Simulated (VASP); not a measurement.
Write the native input for VASP 6.6.1 that does the following.

```
Task                   : single point
Functional             : LDA
Potentials or basis    : VASP PAW LDA potentials, release 64 (Ca_sv, F)
Cutoff                 : 600 eV
k mesh                 : 8 × 6 × 4
Occupations            : gaussian, width 0.05 eV
Spin                   : no spin polarisation
Dipole correction      : no
Further INCAR settings : ALGO = Normal; EDIFF = 1e-06; NBANDS = 33
```

The structure of CaF2 lies in POSCAR:

```
CaF2
1.0
    3.3909897755      0.0000000000      0.0000000000
    0.0000000000      4.0454036265      0.0000000000
    0.0000000000      0.0000000000      5.7751487383
Ca F
2 4
Direct
    0.0000000000      0.1441556537      0.7022026227
    0.0000000000      0.8558443463      0.2022026227
    0.5643553925      0.1217224981      0.9511610824
    0.0000000000      0.6329898255      0.8510091619
    0.0000000000      0.3670101745      0.3510091619
    0.5000000000      0.9085965049      0.4797882154
```

This cell differs from its parent crystal: atom 3 (F) moved -0.300 Å towards its neighbour atom 2 (Ca) at 2.331 Å.

One way to write it, as run:

INCAR

```
SYSTEM = CaF2
PREC = Accurate ; ENCUT = 600
EDIFF = 1E-6 ; ISMEAR = 0
SIGMA = 0.05 ; LREAL = .FALSE.
LASPH = .TRUE. ; NELM = 120
ALGO = Normal ; ISIF = 2
LWAVE = .FALSE. ; LCHARG = .FALSE.
NBANDS = 33 ; GGA_COMPAT = .FALSE.
```

KPOINTS

```
regular mesh
0
G
  8 6 4
  0 0 0
```

Potentials or basis: VASP PAW LDA potentials, release 64 (Ca_sv, F).

Launch:

```bash
$ cat potpaw_LDA.64/Ca_sv/POTCAR potpaw_LDA.64/F/POTCAR > POTCAR
$ mpirun -np 1 vasp_std > vasp.out
```

It gave:

```
Pressure               : 2.2 GPa
Largest force          : 2.003 eV/Å
Band gap on the k mesh : 6.10 eV (least direct gap 6.40 eV)
```

Caveat: the cell differs from its parent crystal (atom 3 (F) moved -0.300 Å towards its neighbour atom 2 (Ca) at 2.331 Å); forces of over 1 eV/Å act on the atoms, so gaps and moduli don't describe the material at rest.

Wall time 4 min on 1 thread of Oxide Virtual Turin-like Processor, on a shared host, peak memory 0.32 GiB.
